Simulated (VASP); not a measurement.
NbP, 4 atoms in the cell. The structure is tetragonal, space group I4_1md (No. 109). The conventional cell has a = 3.320 Å, b = 3.320 Å, c = 11.288 Å, α = 90.00°, β = 90.00°, γ = 90.00°. Nb (site symmetry 2mm) has 6 P at 2.52 Å and 8 Nb at 3.27 to 3.32 Å within 3.4 Å. Within 3.4 Å of P (site symmetry 2mm) lie 6 Nb at 2.52 Å and 8 P at 3.27 to 3.32 Å. 

| Quantity | Value |
| --- | --- |
| Program | VASP 6.6.1 |
| Task | single point |
| Functional | PBEsol |
| Potentials or basis | VASP PAW PBE potentials, release 64 (Nb_sv, P) |
| Cutoff | 520 eV |
| k mesh | 18 × 18 × 18 |
| Occupations | gaussian, width 0.1 eV |
| Spin | no spin polarisation |
| Dipole correction | no |
| Further INCAR settings | ALGO = Normal; EDIFF = 1e-07; NBANDS = 26 |

Potentials or basis: VASP PAW PBE potentials, release 64 (Nb_sv, P).

Launch:

```bash
$ cat potpaw_PBE.64/Nb_sv/POTCAR potpaw_PBE.64/P/POTCAR > POTCAR
$ mpirun -np 1 vasp_std > vasp.out
```

Hardware: 1 thread of Intel(R) Xeon(R) Platinum 8275CL CPU @ 3.00GHz (Skylake/Cascade Lake) (shared host).

Task: How long does it take, and how much memory?

Result: It took 31 min on 1 thread of Intel(R) Xeon(R) Platinum 8275CL CPU @ 3.00GHz (Skylake/Cascade Lake), on a shared host, peak memory 0.81 GiB. Counts: scf iterations 15, k points 480.
